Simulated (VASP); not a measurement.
# BN (P6_3/mmc) in VASP: single point with PBE

Aim: the single point of BN with PBE.

All numbers are computed with VASP 6.6.1; they aren't measurements. Logs are shortened: lines on timing, memory, paths and dates and some standing lists are left out, and cuts for length are marked.

**1. The cell of the first run**

The structure is hexagonal, space group P6_3/mmc (No. 194). Conventional cell: a = 2.498 Å, b = 2.498 Å, c = 6.636 Å, α = 90.00°, β = 90.00°, γ = 120.00°. B (site symmetry -6m2) has 3 N at 1.44 Å within 1.9 Å. Within 1.9 Å of N (site symmetry -6m2) lie 3 B at 1.44 Å.

**2. Single point, PBE**

INCAR

```
PREC = Accurate ; ENCUT = 600
EDIFF = 1E-6 ; ISMEAR = -1
SIGMA = 0.02 ; LREAL = F
LASPH = T ; NELM = 120
ALGO = Normal ; ISIF = 2
LWAVE = F ; LCHARG = F
GGA = PE ; NBANDS = 46
GGA_COMPAT = F
```

KPOINTS

```
regular mesh
0
Gamma
  3 3 2
```

POSCAR

```
BN
1.0
    4.9964796481      0.0000000000      0.0000000000
   -2.4982398241      4.3270783048      0.0000000000
    0.0000000000      0.0000000000      6.6357000000
B N
8 8
Direct
    0.1666666667      0.3333333333      0.2500000000
    0.3333333333      0.1666666667      0.7500000000
    0.1666666667      0.8333333333      0.2500000000
    0.3333333333      0.6666666667      0.7500000000
    0.6666666667      0.3333333333      0.2500000000
    0.8333333333      0.1666666667      0.7500000000
    0.6666666667      0.8333333333      0.2500000000
    0.8333333333      0.6666666667      0.7500000000
    0.1666666667      0.3333333333      0.7500000000
    0.3333333333      0.1666666667      0.2500000000
    0.1666666667      0.8333333333      0.7500000000
    0.3333333333      0.6666666667      0.2500000000
    0.6666666667      0.3333333333      0.7500000000
    0.8333333333      0.1666666667      0.2500000000
    0.6666666667      0.8333333333      0.7500000000
    0.8333333333      0.6666666667      0.2500000000
```

Potentials or basis: VASP PAW PBE potentials, release 64 (B, N).

On the command line:

```bash
$ cat potpaw_PBE.64/B/POTCAR potpaw_PBE.64/N/POTCAR > POTCAR
$ mpirun -np 1 vasp_std > vasp.out
```

OUTCAR:

```text
PREC = Accurate
   ENCUT = 600
   EDIFF = 1E-6
   ISMEAR = -1
   LREAL = F
   LASPH = T
   NELM = 120
   ISIF = 2
   GGA = PE

 ion  position               nearest neighbor table
   1  0.167  0.333  0.250-  10 1.44  14 1.44  12 1.44
   2  0.333  0.167  0.750-   9 1.44  13 1.44  11 1.44
   3  0.167  0.833  0.250-  12 1.44  16 1.44  10 1.44
   4  0.333  0.667  0.750-  11 1.44  15 1.44   9 1.44
   5  0.667  0.333  0.250-  14 1.44  10 1.44  16 1.44
   6  0.833  0.167  0.750-  13 1.44   9 1.44  15 1.44
[... 8 lines left out ...]
  15  0.667  0.833  0.750-   8 1.44   4 1.44   6 1.44
  16  0.833  0.667  0.250-   7 1.44   3 1.44   5 1.44
[... 7 lines left out ...]
 A1 = (   4.9964796481,   0.0000000000,   0.0000000000)
 A2 = (  -2.4982398241,   4.3270783048,   0.0000000000)
 A3 = (   0.0000000000,   0.0000000000,   6.6357000000)

Analysis of symmetry for initial positions (statically):
=====================================================================
 Subroutine PRICEL returns following result:

  LATTYP: Found a hexagonal cell.
 ALAT       =     2.4982398240
 C/A-ratio  =     2.6561501166

  Lattice vectors:

 A1 = (   2.4982398241,   0.0000000000,   0.0000000000)
 A2 = (  -1.2491199121,   2.1635391524,   0.0000000000)
 A3 = (   0.0000000000,   0.0000000000,   6.6357000000)

   4 primitive cells build up your supercell.

 Routine SETGRP: Setting up the symmetry group for a
 hexagonal supercell.

 Subroutine GETGRP returns: Found 24 space group operations
 (whereof 12 operations were pure point group operations)
 out of a pool of 24 trial point group operations.

The static configuration has the point symmetry D_3d.
 The point group associated with its full space group is D_6h.

Analysis of symmetry for dynamics (positions and initial velocities):
=====================================================================
 Subroutine PRICEL returns following result:

  LATTYP: Found a hexagonal cell.
 ALAT       =     2.4982398240
 C/A-ratio  =     2.6561501166

  Lattice vectors:

 A1 = (   2.4982398241,   0.0000000000,   0.0000000000)
 A2 = (  -1.2491199121,   2.1635391524,   0.0000000000)
 A3 = (   0.0000000000,   0.0000000000,   6.6357000000)

   4 primitive cells build up your supercell.

 Routine SETGRP: Setting up the symmetry group for a
 hexagonal supercell.

 Subroutine GETGRP returns: Found 24 space group operations
[... 91 lines left out ...]
   EDIFFG = 0.1E-04   stopping-criterion for IOM
   NSW    =      0    number of steps for IOM
   IBRION =     -1    ionic relax: 0-MD 1-quasi-New 2-CG
   NFREE  =      0    steps in history (QN), initial steepest desc. (CG)
   ISIF   =      2    stress and relaxation
   ISYM   =      2    0-nonsym 1-usesym 2-fastsym
   POTIM  = 0.5000    time-step for ionic-motion
   TEBEG  =    0.0;   TEEND  =   0.0 temperature during run
   PSTRESS=    0.0 pullay stress
   NELECT =      64.0000    total number of electrons
   NUPDOWN=      -1.0000    fix difference up-down
   EMIN   =  10.00;   EMAX   =-10.00  energy-range for DOS
   EFERMI =   0.00;   METHOD = LEGACY
   ISMEAR =    -1;   SIGMA  =   0.02  broadening in eV -4-tet -1-fermi 0-gaus
   EFERMI_NEDOS =   21; number of points for ismear=-14 and -15
   IALGO  =     38    algorithm
   IMIX   =      4    mixing-type and parameters
     AMIX     =   0.40;   BMIX     =  1.00
     AMIX_MAG =   1.60;   BMIX_MAG =  1.00
  volume/ion in A,a.u.               =       8.97        60.51
  Fermi-wavevector in a.u.,A,eV,Ry     =   1.250891  2.363842 21.289435  1.564729
  Thomas-Fermi vector in A             =   2.384864
   LORBIT       =      0    0 simple, 1 ext, 2 COOP (PROOUT), +10 PAW based schemes
   GGA     = PE    functional components
   LHFCALC =     F    Hartree Fock is set to
   AEXX    =    0.0000 exact exchange contribution
   IVDW    =     0    specifies the selected vdW correction
   LEPSILON=     F    determine dielectric tensor
   LRPA    =     F    only Hartree local field effects (RPA)
 non-spin polarized calculation
  energy-cutoff  :      600.00
  volume of cell :      143.46
 maximum number of plane-waves:      4794
 NGX is ok and might be reduce to    40

 number of electron      63.9999994 magnetization

 Free energy of the ion-electron system (eV)
  ---------------------------------------------------
  ext. energy  EPLUGINS =         0.00000000
  ---------------------------------------------------
  free energy    TOTEN  =      -140.60788407 eV

  energy without entropy =     -140.60788407  energy(sigma->0) =     -140.60788407

 E-fermi :   2.8443     XC(G=0): -10.0883

 val. band max:        2.3083120769   @ k =   0.3333   0.3333   0.5000
 cond. band min:       6.5951979659   @ k =   0.0000   0.0000   0.0000
 fundamental gap:      4.2868858890
 Fermi energy:         2.8443344998

 k-point     1 :       0.0000    0.0000    0.0000
  band No.  band energies     occupation
      1     -15.5314      2.00000
      2     -15.2364      2.00000
      3     -12.3114      2.00000
      4     -12.3114      2.00000
      5     -12.3114      2.00000
      6     -12.2406      2.00000
[... 271 lines left out ...]
     43      13.2136      0.00000
     44      13.2136      0.00000
 [bands above 44 left out]

------------------------ aborting loop because EDIFF is reached ----------------------------------------

  FORCE on cell =-STRESS in cart. coord.  units (eV):
  Direction    XX          YY          ZZ          XY          YZ          ZX
  --------------------------------------------------------------------------------------
  -------------------------------------------------------------------------------------
  Total        5.4311348      5.4311348      2.4948173     -0.0000000     -0.0000000     -0.0000000
  in kB       60.6534547     60.6534547     27.8614501     -0.0000000     -0.0000000     -0.0000000
  external PRESSURE =      49.7227865 kB  Pullay stress =       0.0000000 kB

 VOLUME and BASIS-vectors are now :
 -----------------------------------------------------------------------------
  energy-cutoff  :      600.00
  volume of cell :      143.46
      direct lattice vectors                 reciprocal lattice vectors
     4.996479648  0.000000000  0.000000000     0.200140913  0.115551410  0.000000000
    -2.498239824  4.327078305  0.000000000     0.000000000  0.231102820  0.000000000
     0.000000000  0.000000000  6.635700000     0.000000000  0.000000000  0.150700002

 POSITION                                       TOTAL-FORCE (eV/Angst)
 -----------------------------------------------------------------------------------
      0.00000      1.44236      1.65892         0.000000      0.000000      0.000000
      1.24912      0.72118      4.97677        -0.000000      0.000000     -0.000000
     -1.24912      3.60590      1.65892         0.000000     -0.000000      0.000000
     -0.00000      2.88472      4.97677        -0.000000      0.000000      0.000000
      2.49824      1.44236      1.65892         0.000000     -0.000000     -0.000000
      3.74736      0.72118      4.97677        -0.000000     -0.000000     -0.000000
[... 8 lines left out ...]
      1.24912      3.60590      4.97677        -0.000000     -0.000000      0.000000
      2.49824      2.88472      1.65892         0.000000      0.000000     -0.000000
 -----------------------------------------------------------------------------------
    total drift:                               -0.000000      0.000000      0.000000

  FREE ENERGIE OF THE ION-ELECTRON SYSTEM (eV)
  ---------------------------------------------------
  free  energy   TOTEN  =      -140.6078840679 eV

  energy  without entropy=     -140.6078840679  energy(sigma->0) =     -140.60788407
```

OSZICAR:

```text
N       E                     dE             d eps       ncg     rms          rms(c)
DAV:   1     0.328474883820E+03    0.32847E+03   -0.35681E+04   552   0.146E+03
DAV:   2    -0.127849101917E+03   -0.45632E+03   -0.43257E+03   726   0.333E+02
DAV:   3    -0.154631049620E+03   -0.26782E+02   -0.26563E+02   688   0.817E+01
DAV:   4    -0.155033674341E+03   -0.40262E+00   -0.40210E+00   680   0.105E+01
DAV:   5    -0.155041703555E+03   -0.80292E-02   -0.80265E-02   674   0.143E+00    0.226E+01
DAV:   6    -0.142080163205E+03    0.12962E+02   -0.33627E+01   642   0.257E+01    0.101E+01
DAV:   7    -0.140930081183E+03    0.11501E+01   -0.22157E+00   658   0.693E+00    0.630E+00
DAV:   8    -0.140618851411E+03    0.31123E+00   -0.11895E+00   644   0.444E+00    0.863E-01
DAV:   9    -0.140603588306E+03    0.15263E-01   -0.60308E-02   642   0.117E+00    0.372E-01
DAV:  10    -0.140607499585E+03   -0.39113E-02   -0.58603E-03   654   0.337E-01    0.857E-02
DAV:  11    -0.140607885345E+03   -0.38576E-03   -0.98884E-04   652   0.151E-01    0.514E-02
DAV:  12    -0.140607882622E+03    0.27233E-05   -0.20154E-04   626   0.667E-02    0.106E-02
DAV:  13    -0.140607883807E+03   -0.11849E-05   -0.85496E-06   698   0.133E-02    0.186E-03
DAV:  14    -0.140607884068E+03   -0.26099E-06   -0.69343E-07   420   0.375E-03
   1 F= -.14060788E+03 E0= -.14060788E+03  d E =-.578343E-12
```

stdout:

```text
POSCAR found type information on POSCAR B N
 POSCAR found :  2 types and      16 ions
 scaLAPACK will be used
 LDA part: xc-table for (Slater+PW92), standard interpolation
 POSCAR, INCAR and KPOINTS ok, starting setup
 FFT: planning ... GRIDC
 FFT: planning ... GRID_SOFT
 FFT: planning ... GRID
 WAVECAR not read
 entering main loop
```

Wall time 45 s (1 thread of Intel Xeon Platinum 8559C (Emerald Rapids), shared host); peak memory 0.28 GiB.

What came out:

```yaml
Free_energy: -140.6079 eV
Pressure: 5.0 GPa
Band_gap_on_the_k_mesh: 4.29 eV
```

Stress tensor (GPa, compression positive):
```
6.07 0.00 0.00
0.00 6.07 0.00
0.00 0.00 2.79
```

Caveat: the k points lie up to 0.48 Å⁻¹ apart; this functional lacks dispersion, which binds layers or chains, so the pressure and a relaxed spacing across them are unreliable. A k mesh can miss the band edges.
